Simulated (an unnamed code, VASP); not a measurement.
## SiC in VASP and in the unnamed code

```
Si C
1.0
     0.00000    6.06426    0.00000
    -5.25180   -3.03213    0.00000
     0.00000    0.00000   21.82000
Si C
4 4
Direct
  0.16667 0.33333 0.65944
  0.16378 0.83181 0.65939
  0.66518 0.33328 0.66096
  0.66515 0.83472 0.65938
  0.33183 0.16476 0.66174
  0.33187 0.66661 0.65914
  0.83370 0.16846 0.66173
  0.83003 0.66663 0.66162
```

Alike in both runs: task single point; functional PBEsol; dispersion D3(BJ); k mesh 6 × 6 × 1; occupations gaussian, width 0.04 eV; no spin polarisation.

|  | VASP | unnamed code |
| --- | --- | --- |
| version | VASP 6.6.1 | unnamed code |
| potentials or method | VASP PAW PBE potentials, release 64 (Si, C) | scalar-relativistic, plane waves, PAW |
| plane-wave cutoff (eV) | 520 | 420 |
| valence electrons in the cell | 32 | 32 |

```csv
,VASP,unnamed code,unnamed code less VASP
gap on the k mesh at the Fermi level (eV),2.61,2.62,+0.010
least direct gap on the mesh (eV),2.73,2.74,+0.010
rms of the force components (eV/Å),0.104,0.104,-0.0001
```

VASP's potentials were made for PBE, not for PBEsol, and the unnamed code warns of the same on its side. Atom by atom the forces differ by 0.000 eV/Å (rms over components). The unnamed code's warnings: xc potential rough in thin density.

Cost of the runs:

|  | VASP | unnamed code |
| --- | --- | --- |
| wall time | not given | 11 s |
| run on | 1 core | 4 threads |
| processor | virtual AMD Turin | AMD EPYC 7R43 (Zen 3) |
| launch command | `mpirun -np 1 vasp_std > vasp.out` | `dft run input.yaml --threads 4 --pin off --max-ram 10240MiB --backend cpu --events-out ev --progress --plain --runs-dir out` |

Each time is that of a single run on a shared host, so it is rough. A run may also have computed things that aren't shown. The unnamed code was a development build.
